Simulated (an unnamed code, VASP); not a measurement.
## One calculation of LiSiBC4, two programs

```xyz
7
Lattice="0.0000 4.3919 0.0000 4.3919 0.0000 0.0000 2.1959 2.1959 -3.3990" Properties=species:S:1:pos:R:3 pbc="T T T"
Li    2.1959    2.1959    0.0000
B     2.1959    4.3919   -1.6995
C     3.3813    2.8745   -2.5255
C     0.6785    3.2065   -0.8735
C     5.4024    5.9092   -2.5255
C     3.7133    1.1854   -0.8735
Si    0.0000    0.0000    0.0000
```

Alike in both runs: task single point; functional PBE; k mesh 7 × 7 × 7; no spin polarisation.

|  | VASP | unnamed code |
| --- | --- | --- |
| version | VASP 6.6.1 | unnamed code |
| potentials or method | VASP PAW PBE potentials, release 64 (Li_sv, B, C, Si) | PAW plane waves |
| plane-wave cutoff (eV) | 750 | 420 |
| occupations | fermi-dirac, width 0.1 eV | fermi-dirac |
| valence electrons in the cell | 26 | 26 |

VASP gave:

```
pressure (GPa)                                                : 21.4
traceless stress, the component that is largest in VASP (GPa) : -4.78
rms of the force components (eV/Å)                            : 3.964
```

Question: What did the unnamed code give for the same quantities?

Answer: Pressure (GPa): 21.7; traceless stress, the component that is largest in VASP (GPa): -4.78; rms of the force components (eV/Å): 3.974.

Atom by atom the forces differ by 0.012 eV/Å (rms over components).
